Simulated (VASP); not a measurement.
Runs of VASP 6.6.1 on GaSb. The structure is that of space group I-4m2 (No. 119), or close to it. The cells are those of the table. 

```tsv
level	potentials or basis	spin	cell	k mesh	cutoff (eV)	share of exact exchange	screening parameter	gap on the mesh (eV)	pressure (GPa)
HF	VASP PAW PBE potentials, release 64 (Sb_d_GW, Ga_d)	off	a = 4.206 Å, angles 98.2, 98.2, 135.6°, 2 atoms	5 × 5 × 5	400	1	-	none	2.1
PBE0	VASP PAW PBE potentials, release 64 (Sb, Ga_d)	off	a = 4.262 Å, angles 98.2, 98.2, 135.6°, 2 atoms	6 × 6 × 6	520	0.25	-	none	(a)
HSE06	VASP PAW PBE potentials, release 64 (Sb, Ga_d)	off	a = 4.289 Å, angles 98.2, 98.2, 135.6°, 2 atoms	6 × 6 × 6	520	0.25	0.2079 1/Å	none	-4.6
HSE06	VASP PAW PBE potentials, release 64 (Sb, Ga_d)	non-collinear, zero start, SOC	a = 4.206 Å, angles 98.2, 98.2, 135.6°, 2 atoms	4 × 4 × 4	520	0.25	0.2079 1/Å	-	-3.5
```

Alike in all rows: task single point; smearing fermi-dirac 0.05 eV.

Q: Fill in the values left out.

A: (a) -4.1.

Caveats: all runs use coarse meshes; the PAW data sets were made with another functional, which shifts forces and pressure a little; spin-orbit coupling is left out, which moves the levels of the heavy elements (at least some runs).

A k mesh can miss the band edges, and rows without SOC leave out spin-orbit coupling on Ga, Sb.

A gap of «none» marks levels without a gap at the run's occupations.

The runs don't all hold the same shells in valence.

Wall-clock times with 2 atoms in the input: PBE0 single point, 22 min on 4 MPI ranks; HSE06 single point, 28 min on 4 MPI ranks; HSE06 single point with spin-orbit coupling, 45 min on 4 MPI ranks; HF single point, 55 min on one MPI rank. They ran on various AMD EPYC and Intel Xeon processors. The times give a sense of scale, and aren't a controlled comparison. The hosts were shared with other jobs, which can slow a run.
